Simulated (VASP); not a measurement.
Set up this calculation in VASP 6.6.1, as the native input.

| Item | Value |
| --- | --- |
| Task | single point |
| Functional | PBE |
| Dispersion | D3(BJ) |
| Potentials or basis | VASP PAW PBE potentials, release 64 (Ga_d, Sb) |
| Cutoff | 400 eV |
| k mesh | 6 × 6 × 1 |
| Occupations | gaussian, width 0.05 eV |
| Spin | no spin polarisation |
| Dipole correction | yes |
| Further INCAR settings | ALGO = Normal; EDIFF = 1e-06; NBANDS = 26; NELMDL = -8 |

The structure of GaSb lies in POSCAR:

```
GaSb
1.0
    4.3491655765      0.0000000000      0.0000000000
   -2.1745827882      3.7664878745      0.0000000000
    0.0000000000      0.0000000000     18.9102903910
Ga Sb
2 2
Direct
    0.3333333333      0.6666666667      0.2752546411
    0.0000000000      1.0000000000      0.5240686518
    0.6666666667      0.3333333333      0.2379656741
    0.3333333333      0.6666666667      0.4867796848
```

These files were run (other wordings do the same):

INCAR

```
PREC = Accurate
ENCUT = 400
EDIFF = 1E-6
ISMEAR = 0
SIGMA = 0.05
LREAL = F
LASPH = T
NELM = 120
ALGO = Normal
ISIF = 2
LWAVE = F
LCHARG = F
LDIPOL = T
IDIPOL = 3
DIPOL = 0.5 0.5 0.381
GGA = PE
IVDW = 12
NBANDS = 26
GGA_COMPAT = F
NELMDL = -8
```

KPOINTS

```
Automatic mesh
0
Gamma
  6 6 1
```

Potentials or basis: VASP PAW PBE potentials, release 64 (Ga_d, Sb).

Launch:

```sh
$ cat potpaw_PBE.64/Ga_d/POTCAR potpaw_PBE.64/Sb/POTCAR > POTCAR
$ mpirun -np 1 vasp_std > vasp.out
```

It gave:

The largest force is 0.249 eV/Å. The band gap on the k mesh is 0.23 eV and the dispersion energy per atom is -0.185 eV.

Caveat: semilocal functionals underestimate gaps, and a narrow one can read as zero; spin-orbit coupling is left out, which moves the levels of the heavy elements.

Run time: 67 s on 1 thread of Intel Xeon 8481C, on a shared host, peak memory 0.3 GiB.
